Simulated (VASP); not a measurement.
# Al3B2W (P3m1) in VASP: a series of runs

Runs on Al3B2W. Level: PBE. Tasks: relaxation of cell and atoms, single point.

Program: VASP 6.6.1. These are calculated values, not measurements. Logs are shortened: lines on timing, memory, paths and dates and some standing lists are left out, and cuts for length are marked.

### Step 1. The cell of the first run

The structure is trigonal, space group P3m1 (No. 156). Conventional cell: a = 2.969 Å, b = 2.969 Å, c = 9.985 Å, α = 90.00°, β = 90.00°, γ = 120.00°. Within 3.2 Å of Al (site symmetry 3m) lie 6 B at 2.44 to 2.46 Å and 9 Al at 2.76 to 2.97 Å. Al (site symmetry 3m) has 3 W at 2.75 Å and 9 Al at 2.86 to 2.97 Å within 3.6 Å. Within 3.6 Å of Al (site symmetry 3m) lie 12 Al at 2.76 to 2.97 Å. Within 2.5 Å of B (site symmetry 3m) lie 3 B at 1.71 Å and 3 W at 2.38 Å and 3 Al at 2.44 Å. B (site symmetry 3m) has 3 B at 1.71 Å and 3 W at 2.35 Å and 3 Al at 2.46 Å within 2.5 Å. W (site symmetry 3m) has 6 B at 2.35 to 2.38 Å and 3 Al at 2.75 Å and 6 W at 2.97 Å within 3.1 Å.

### Step 2. Relaxation of cell and atoms, PBE

The input, INCAR:

```
PREC = Accurate ; ENCUT = 600
EDIFF = 1E-7 ; ISMEAR = 0
SIGMA = 0.1 ; LREAL = F
LASPH = T ; NELM = 100
ALGO = Fast ; ISIF = 3
LWAVE = F ; LCHARG = F
GGA = PE ; IBRION = 2
NSW = 100 ; EDIFFG = -0.01
```

The input, KPOINTS:

```
Automatic mesh
0
Gamma
  12 12 4
```

The input, POSCAR:

```
Al3B2W
1.0
    2.9690412366      0.0000000000      0.0000000000
   -1.4845206183      2.5712651358      0.0000000000
    0.0000000000      0.0000000000      9.9849947783
Al B W
3 2 1
Direct
    0.0000000000      0.0000000000      0.8258955354
    0.3333333333      0.6666666667      0.3793002357
    0.6666666667      0.3333333333      0.6087664829
    0.3333333333      0.6666666667      0.9991701552
    0.6666666667      0.3333333333      0.0029207042
    0.0000000000      0.0000000000      0.1639468866
```

Potentials or basis: VASP PAW PBE potentials, release 64 (Al, B, W_sv).

Started as:

```bash
$ cat potpaw_PBE.64/Al/POTCAR potpaw_PBE.64/B/POTCAR potpaw_PBE.64/W_sv/POTCAR > POTCAR
$ mpirun -np 1 vasp_std > vasp.out
```

OUTCAR:

```text
PREC = Accurate
   ENCUT = 600
   EDIFF = 1E-7
   ISMEAR = 0
   LREAL = F
   LASPH = T
   NELM = 100
   ISIF = 3
   GGA = PE
   IBRION = 2
   NSW = 100
   EDIFFG = -0.01

 ion  position               nearest neighbor table
   1  0.000  0.000  0.826-   4 2.44   4 2.44   4 2.44   5 2.46   5 2.46   5 2.46   3 2.76   3 2.76
                             3 2.76   6 3.38
   2  0.333  0.667  0.379-   6 2.75   6 2.75   6 2.75   3 2.86   3 2.86   3 2.86
   3  0.667  0.333  0.609-   1 2.76   1 2.76   1 2.76   2 2.86   2 2.86   2 2.86
   4  0.333  0.667  0.999-   5 1.71   5 1.71   5 1.71   6 2.38   6 2.38   6 2.38   1 2.44   1 2.44
                             1 2.44
   5  0.667  0.333  0.003-   4 1.71   4 1.71   4 1.71   6 2.35   6 2.35   6 2.35   1 2.46   1 2.46
                             1 2.46
   6  0.000  0.000  0.164-   5 2.35   5 2.35   5 2.35   4 2.38   4 2.38   4 2.38   2 2.75   2 2.75
                             2 2.75   1 3.38

  LATTYP: Found a hexagonal cell.
 ALAT       =     2.9690412366
 C/A-ratio  =     3.3630367457

  Lattice vectors:

 A1 = (   2.9690412366,   0.0000000000,   0.0000000000)
 A2 = (  -1.4845206183,   2.5712651358,   0.0000000000)
 A3 = (   0.0000000000,   0.0000000000,   9.9849947783)

Analysis of symmetry for initial positions (statically):
=====================================================================
 Subroutine PRICEL returns:
 Original cell was already a primitive cell.

 Routine SETGRP: Setting up the symmetry group for a
 hexagonal supercell.

 Subroutine GETGRP returns: Found  6 space group operations
 (whereof  6 operations were pure point group operations)
 out of a pool of 24 trial point group operations.

The static configuration has the point symmetry C_3v.

Analysis of symmetry for dynamics (positions and initial velocities):
=====================================================================
 Subroutine PRICEL returns:
 Original cell was already a primitive cell.

 Routine SETGRP: Setting up the symmetry group for a
 hexagonal supercell.

 Subroutine GETGRP returns: Found  6 space group operations
 (whereof  6 operations were pure point group operations)
 out of a pool of 24 trial point group operations.

The dynamic configuration has the point symmetry C_3v.

 Subroutine INISYM returns: Found  6 space group operations
 (whereof  6 operations are pure point group operations),
 and found     1 'primitive' translations

----------------------------------------------------------------------------------------

                                     Primitive cell

  volume of cell :      76.2274

  direct lattice vectors                    reciprocal lattice vectors
     2.969041237  0.000000000  0.000000000     0.336809064  0.194456804  0.000000000
    -1.484520618  2.571265136  0.000000000     0.000000000  0.388913608  0.000000000
     0.000000000  0.000000000  9.984994778     0.000000000  0.000000000  0.100150278

  length of vectors
     2.969041237  2.969041237  9.984994778     0.388913608  0.388913608  0.100150278

  position of ions in fractional coordinates (direct lattice)
     0.000000000  0.000000000  0.825895535
     0.333333333  0.666666667  0.379300236
     0.666666667  0.333333333  0.608766483
     0.333333333  0.666666667  0.999170155
     0.666666667  0.333333333  0.002920704
     0.000000000  0.000000000  0.163946887

  ion indices of the primitive-cell ions
   primitive index   ion index
                 1           1
                 2           2
                 3           3
                 4           4
                 5           5
                 6           6

----------------------------------------------------------------------------------------

 KPOINTS: Automatic mesh

Automatic generation of k-mesh.
 Grid dimensions read from file:
 generate k-points for:   12   12    4

 Generating k-lattice:

  Cartesian coordinates                     Fractional coordinates (reciprocal lattice)
     0.028067422  0.016204734  0.000000000     0.083333333  0.000000000  0.000000000
     0.000000000  0.032409467  0.000000000     0.000000000  0.083333333  0.000000000
     0.000000000  0.000000000  0.025037569     0.000000000  0.000000000  0.250000000

  Length of vectors
     0.032409467  0.032409467  0.025037569

  Shift w.r.t. Gamma in fractional coordinates (k-lattice)
     0.000000000  0.000000000  0.000000000

 Subroutine IBZKPT returns following result:
 ===========================================

 Found     69 irreducible k-points:

 Following reciprocal coordinates:
            Coordinates               Weight
  0.000000  0.000000  0.000000      1.000000
  0.083333 -0.000000  0.000000      6.000000
  0.166667  0.000000  0.000000      6.000000
  0.250000 -0.000000  0.000000      6.000000
  0.333333 -0.000000  0.000000      6.000000
  0.416667  0.000000  0.000000      6.000000
[... 16 lines left out ...]
  0.166667  0.000000  0.250000      6.000000
  0.000000  0.166667  0.250000      6.000000
 [... further k-points ...]
   k-points           NKPTS =     69   k-points in BZ     NKDIM =     69   number of bands    NBANDS=     18
   number of dos      NEDOS =    301   number of ions     NIONS =      6
   total plane-waves  NPLWV =  46080
   dimension x,y,z NGX =    24 NGY =   24 NGZ =   80
   dimension x,y,z NGXF=    48 NGYF=   48 NGZF=  160
   ions per type =               3   2   1
   NGX,Y,Z   is equivalent  to a cutoff of  13.44, 13.44, 13.32 a.u.
   NGXF,Y,Z  is equivalent  to a cutoff of  26.88, 26.88, 26.64 a.u.
 SYSTEM =  unknown system
   PREC   = accura    normal or accurate (medium, high low for compatibility)
   ISTART =      0    job   : 0-new  1-cont  2-samecut
   ICHARG =      2    charge: 1-file 2-atom 10-const
   ISPIN  =      1    spin polarized calculation?
   LNONCOLLINEAR =      F non collinear calculations
   LSORBIT =      F    spin-orbit coupling
   LASPH  =      T    aspherical Exc in radial PAW
   ENCUT  =  600.0 eV  44.10 Ry    6.64 a.u.   5.93  5.93 19.94*2*pi/ulx,y,z
   NELM   =    100;   NELMIN=  2; NELMDL= -5     # of ELM steps
   EDIFF  = 0.1E-06   stopping-criterion for ELM
   LREAL  =      F    real-space projection
   EDIFFG = -.1E-01   stopping-criterion for IOM
   NSW    =    100    number of steps for IOM
   IBRION =      2    ionic relax: 0-MD 1-quasi-New 2-CG
   NFREE  =      1    steps in history (QN), initial steepest desc. (CG)
   ISIF   =      3    stress and relaxation
   ISYM   =      2    0-nonsym 1-usesym 2-fastsym
   POTIM  = 0.5000    time-step for ionic-motion
   TEBEG  =    0.0;   TEEND  =   0.0 temperature during run
   PSTRESS=    0.0 pullay stress
   NELECT =      29.0000    total number of electrons
   NUPDOWN=      -1.0000    fix difference up-down
   EMIN   =  10.00;   EMAX   =-10.00  energy-range for DOS
   EFERMI =   0.00;   METHOD = LEGACY
   ISMEAR =     0;   SIGMA  =   0.10  broadening in eV -4-tet -1-fermi 0-gaus
   EFERMI_NEDOS =   21; number of points for ismear=-14 and -15
   IALGO  =     68    algorithm
   IMIX   =      4    mixing-type and parameters
     AMIX     =   0.40;   BMIX     =  1.00
     AMIX_MAG =   1.60;   BMIX_MAG =  1.00
  volume/ion in A,a.u.               =      12.70        85.73
  Fermi-wavevector in a.u.,A,eV,Ry     =   1.186234  2.241658 19.145466  1.407152
  Thomas-Fermi vector in A             =   2.322411
   LORBIT       =      0    0 simple, 1 ext, 2 COOP (PROOUT), +10 PAW based schemes
   GGA     = PE    functional components
   LHFCALC =     F    Hartree Fock is set to
   AEXX    =    0.0000 exact exchange contribution
   IVDW    =     0    specifies the selected vdW correction
   LEPSILON=     F    determine dielectric tensor
   LRPA    =     F    only Hartree local field effects (RPA)
 conjugate gradient relaxation of ions
 non-spin polarized calculation
 RMM-DIIS sequential band-by-band and
 Gauss-broadening in eV      SIGMA  =   0.10
  energy-cutoff  :      600.00
  volume of cell :       76.23
 maximum number of plane-waves:      2568
   NGX = 11   NGY = 11   NGZ = 39

--------------------------------------- Ionic step        1  -------------------------------------------

 number of electron      29.0000001 magnetization

 Free energy of the ion-electron system (eV)
  ---------------------------------------------------
  ext. energy  EPLUGINS =         0.00000000
  ---------------------------------------------------
  free energy    TOTEN  =       -37.86364868 eV

  energy without entropy =      -37.85508381  energy(sigma->0) =      -37.85936624

------------------------ aborting loop because EDIFF is reached ----------------------------------------

  FORCE on cell =-STRESS in cart. coord.  units (eV):
  Direction    XX          YY          ZZ          XY          YZ          ZX
  --------------------------------------------------------------------------------------
  -------------------------------------------------------------------------------------
  Total        0.2865252      0.2865252     -0.1959187      0.0000000      0.0000000      0.0000000
  in kB        6.0223014      6.0223014     -4.1178975      0.0000000      0.0000000      0.0000000
  external PRESSURE =       2.6422351 kB  Pullay stress =       0.0000000 kB
[... 305 lines left out ...]
  energy  without entropy=      -37.8658630505  energy(sigma->0) =      -37.87017548

--------------------------------------- Ionic step        9  -------------------------------------------

 number of electron      29.0000000 magnetization

 Free energy of the ion-electron system (eV)
  ---------------------------------------------------
  ext. energy  EPLUGINS =         0.00000000
  ---------------------------------------------------
  free energy    TOTEN  =       -37.87450731 eV

  energy without entropy =      -37.86590877  energy(sigma->0) =      -37.87020804

 E-fermi :   9.1595     XC(G=0): -11.3706

 val. band max:        9.1563997602   @ k =  -0.1667   0.4167   0.2500
 cond. band min:       9.1676644236   @ k =   0.1667   0.0833   0.2500
 fundamental gap:      0.0112646634
 Fermi energy:         9.1594509407

 k-point     1 :       0.0000    0.0000    0.0000
  band No.  band energies     occupation
      1     -65.2221      2.00000
      2     -29.5549      2.00000
      3     -29.1527      2.00000
      4     -29.1527      2.00000
      5      -5.4894      2.00000
      6      -1.2266      2.00000
[... 10 lines left out ...]
     17       9.9495      0.00000
     18      13.9343      0.00000
[... 466 lines left out ...]
      2     -29.5296      2.00000
      3     -29.3104      2.00000
      4     -29.1896      2.00000
      5      -4.9832      2.00000
      6      -0.8577      2.00000
[... 10 lines left out ...]
     17      11.1014      0.00000
     18      13.4717      0.00000

 [... further k-points ...]

------------------------ aborting loop because EDIFF is reached ----------------------------------------

  FORCE on cell =-STRESS in cart. coord.  units (eV):
  Direction    XX          YY          ZZ          XY          YZ          ZX
  --------------------------------------------------------------------------------------
  -------------------------------------------------------------------------------------
  Total       -0.0047000     -0.0047000     -0.0319950      0.0000000     -0.0000000      0.0000000
  in kB       -0.0991589     -0.0991589     -0.6750118      0.0000000     -0.0000000      0.0000000
  external PRESSURE =      -0.2911099 kB  Pullay stress =       0.0000000 kB
[... 21 lines left out ...]
  FREE ENERGIE OF THE ION-ELECTRON SYSTEM (eV)
  ---------------------------------------------------
  free  energy   TOTEN  =       -37.8745073087 eV

  energy  without entropy=      -37.8659087675  energy(sigma->0) =      -37.87020804

 reached required accuracy - stopping structural energy minimisation
```

Wall time 8.8 min (1 thread of Intel Xeon Platinum 8488C (Sapphire Rapids), shared host); peak memory 0.3 GiB.

What came out:

* Free energy: -37.8745 eV
* Relaxed volume: 12.66 Å³/atom
* Relaxed cell: a = 2.974 Å, b = 2.974 Å, c = 9.917 Å, α = 90.00°, β = 90.00°, γ = 120.00°
* Space group after relaxing (to 0.1 Å): P3m1 (No. 156)
* Energy gained by relaxing: 1.8 meV/atom
* Ionic steps: 9
* Pressure after relaxing: 0.0 GPa
* Largest force after relaxing: 0.008 eV/Å
* Band gap on the k mesh: zero (an odd number of electrons rules out a gap without spin polarisation)

Forces on the atoms (eV/Å):
```
Al   0.000  0.000  0.008
Al   0.000  0.000  0.000
Al   0.000  0.000  0.004
B    0.000  0.000 -0.005
B    0.000  0.000 -0.005
W    0.000  0.000 -0.001
```

Step by step:
```tsv
step	energy change (eV)	largest force (eV/Å)	pressure (GPa)	volume (Å³)
1	0.0000	0.3425	0.26	76.23
2	-0.0061	0.1631	-0.52	76.46
3	-0.0071	0.0928	-0.99	76.61
4	-0.0099	0.1367	0.16	75.94
5	-0.0099	0.1339	0.08	75.99
6	-0.0107	0.0364	0.02	75.94
7	-0.0108	0.0324	0.01	75.93
8	-0.0108	0.0172	-0.01	75.94
9	-0.0109	0.0079	-0.03	75.94
```

Final structure:
```xyz
6
Lattice="2.9736 0.0000 0.0000 -1.4868 2.5752 0.0000 0.0000 0.0000 9.9169" Properties=species:S:1:pos:R:3 pbc="T T T"
Al    0.0000    0.0000    8.1770
Al    0.0000    1.7168    3.8041
Al    1.4868    0.8584    6.0261
B     0.0000    1.7168    9.8893
B     1.4868    0.8584    0.0228
W     0.0000    0.0000    1.6330
```

Caveat: spin-orbit coupling is left out, which moves the levels of the heavy elements.

### Step 3. Single point, PBE

The input, INCAR:

```
ALGO = Normal ; EDIFF = 1E-7
ENCUT = 520 ; GGA = PE
ISIF = 2 ; ISMEAR = 0
LASPH = T ; LCHARG = F
LREAL = F ; LWAVE = F
NBANDS = 24 ; NELM = 60
PREC = Accurate ; SIGMA = 0.2
```

The input, KPOINTS:

```
k-points
0
Gamma
  6 6 2
```

Edit POSCAR of step 2 so:

```diff
@@ -11,3 +11,3 @@
     0.6666666667      0.3333333333      0.6087664829
-    0.3333333333      0.6666666667      0.9991701552
+    0.3333333333      0.6666666667     -0.0008298448
     0.6666666667      0.3333333333      0.0029207042
```

Potentials or basis: VASP PAW PBE potentials, release 64 (Al, B, W_sv).

Started as:

```bash
$ cat potpaw_PBE.64/Al/POTCAR potpaw_PBE.64/B/POTCAR potpaw_PBE.64/W_sv/POTCAR > POTCAR
$ mpirun -np 1 vasp_std > vasp.out
```

OUTCAR:

```text
EDIFF = 1E-7
   ENCUT = 520
   GGA = PE
   ISIF = 2
   ISMEAR = 0
   LASPH = T
   LREAL = F
   NELM = 60
   PREC = Accurate

 ion  position               nearest neighbor table
   1  0.000  0.000  0.826-   4 2.44   4 2.44   4 2.44   5 2.46   5 2.46   5 2.46   3 2.76   3 2.76
                             3 2.76   6 3.38
   2  0.333  0.667  0.379-   6 2.75   6 2.75   6 2.75   3 2.86   3 2.86   3 2.86
   3  0.667  0.333  0.609-   1 2.76   1 2.76   1 2.76   2 2.86   2 2.86   2 2.86
   4  0.333  0.667  0.999-   5 1.71   5 1.71   5 1.71   6 2.38   6 2.38   6 2.38   1 2.44   1 2.44
[... 578 lines left out ...]
  -------------------------------------------------------------------------------------
  Total        0.0313942      0.0313942      0.3046583      0.0000000      0.0000000      0.0000000
  in kB        0.6598566      0.6598566      6.4034295      0.0000000      0.0000000      0.0000000
  external PRESSURE =       2.5743809 kB  Pullay stress =       0.0000000 kB

 VOLUME and BASIS-vectors are now :
 -----------------------------------------------------------------------------
  energy-cutoff  :      520.00
  volume of cell :       76.23
      direct lattice vectors                 reciprocal lattice vectors
     2.969041237  0.000000000  0.000000000     0.336809064  0.194456804  0.000000000
    -1.484520618  2.571265136  0.000000000     0.000000000  0.388913608  0.000000000
     0.000000000  0.000000000  9.984994778     0.000000000  0.000000000  0.100150278

 POSITION                                       TOTAL-FORCE (eV/Angst)
 -----------------------------------------------------------------------------------
      0.00000      0.00000      8.24656        -0.000000     -0.000000      0.006724
     -0.00000      1.71418      3.78731        -0.000000     -0.000000      0.040831
      1.48452      0.85709      6.07853        -0.000000      0.000000     -0.006545
     -0.00000      1.71418      9.97671        -0.000000      0.000000     -0.008077
      1.48452      0.85709      0.02916         0.000000      0.000000     -0.012307
      0.00000      0.00000      1.63701         0.000000      0.000000     -0.020626
 -----------------------------------------------------------------------------------
    total drift:                                0.000000     -0.000000     -0.000538

  FREE ENERGIE OF THE ION-ELECTRON SYSTEM (eV)
  ---------------------------------------------------
  free  energy   TOTEN  =       -37.8627126813 eV

  energy  without entropy=      -37.8040364720  energy(sigma->0) =      -37.83337458
```

OSZICAR:

```text
N       E                     dE             d eps       ncg     rms          rms(c)
DAV:   1     0.158852295247E+03    0.15885E+03   -0.14469E+04   736   0.112E+03
DAV:   2    -0.343191045505E+02   -0.19317E+03   -0.18401E+03   752   0.284E+02
DAV:   3    -0.414692875321E+02   -0.71502E+01   -0.69624E+01   856   0.527E+01
DAV:   4    -0.415740171640E+02   -0.10473E+00   -0.10452E+00   824   0.642E+00
DAV:   5    -0.415757517778E+02   -0.17346E-02   -0.17345E-02   856   0.896E-01    0.255E+01
DAV:   6    -0.385007591114E+02    0.30750E+01   -0.14420E+01   824   0.240E+01    0.808E+00
DAV:   7    -0.382247359244E+02    0.27602E+00   -0.67940E+00   840   0.136E+01    0.536E+00
DAV:   8    -0.378903196765E+02    0.33442E+00   -0.16195E+00   800   0.662E+00    0.232E+00
DAV:   9    -0.378647417422E+02    0.25578E-01   -0.17222E-01   840   0.208E+00    0.460E-01
DAV:  10    -0.378631734492E+02    0.15683E-02   -0.12694E-02   792   0.661E-01    0.221E-01
DAV:  11    -0.378627288144E+02    0.44463E-03   -0.13546E-03   888   0.247E-01    0.837E-02
DAV:  12    -0.378627188900E+02    0.99244E-05   -0.10766E-04   840   0.703E-02    0.320E-02
DAV:  13    -0.378627131302E+02    0.57598E-05   -0.20467E-05   872   0.297E-02    0.851E-03
DAV:  14    -0.378627127516E+02    0.37856E-06   -0.25761E-06   832   0.101E-02    0.309E-03
DAV:  15    -0.378627126813E+02    0.70323E-07   -0.22535E-07   704   0.350E-03
   1 F= -.37862713E+02 E0= -.37833375E+02  d E =-.586762E-01
```

Run time: 40 s. Hardware: 1 thread of Intel Xeon 8259CL, shared host; peak memory 0.21 GiB.

Results:

```yaml
Free_energy: -37.8627 eV
Pressure: 0.3 GPa
Largest_force: 0.041 eV/Å
Band_gap_on_the_k_mesh: zero (an odd number of electrons rules out a gap without spin polarisation)
```

Forces on the atoms (eV/Å):
```
Al   0.000  0.000  0.007
Al   0.000  0.000  0.041
Al   0.000  0.000 -0.007
B    0.000  0.000 -0.008
B    0.000  0.000 -0.012
W    0.000  0.000 -0.021
```

Caveat: the k points lie up to 0.41 Å⁻¹ apart, too coarse for converged energies and pressures of a metal; spin-orbit coupling is left out, which moves the levels of the heavy elements.

[end of part 1 of 2]
